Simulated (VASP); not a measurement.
Input of a VASP 6.6.1 run:

Contents of INCAR:

```
SYSTEM = SrTiO3
PREC = Accurate
ENCUT = 600
EDIFF = 1E-6
ISMEAR = 0
SIGMA = 0.01
LREAL = .FALSE.
LASPH = .TRUE.
NELM = 120
ALGO = Normal
ISIF = 2
LWAVE = .FALSE.
LCHARG = .TRUE.
GGA = PE
LELF = .TRUE.
LVHAR = .TRUE.
NBANDS = 28
GGA_COMPAT = .FALSE.
```

KPOINTS

```
Automatic mesh
0
G
  8 8 8
  0 0 0
```

The input POSCAR:

```
SrTiO3
1.0
    3.9563874719      0.0000000000      0.0000000000
    0.0000000000      3.9563874719      0.0000000000
    0.0000000000      0.0000000000      3.9563874719
Sr Ti O
1 1 3
Direct
    0.5000000000      0.5000000000      0.5000000000
    0.0000000000      0.0000000000      0.0000000000
    0.5000000000      0.0000000000      0.0000000000
    0.0000000000      0.5000000000      0.0000000000
    0.0000000000      0.0000000000      0.5000000000
```

Potentials or basis: VASP PAW PBE potentials, release 64 (Sr_sv, Ti_sv, O).

Launch:

```bash
$ cat potpaw_PBE.64/Sr_sv/POTCAR potpaw_PBE.64/Ti_sv/POTCAR potpaw_PBE.64/O/POTCAR > POTCAR
$ mpirun -np 1 vasp_std > vasp.out
```

Estimate the band gap on the k mesh.

1.78 eV (least direct gap 2.16 eV).

Estimate the pressure.

-2.1 GPa.

A k mesh can miss the band edges.

Cost: the PBE single point behind this (5 atoms in its input) needed 44 s of wall time on one MPI rank of Intel Xeon (Emerald Rapids). The host was shared with other jobs.
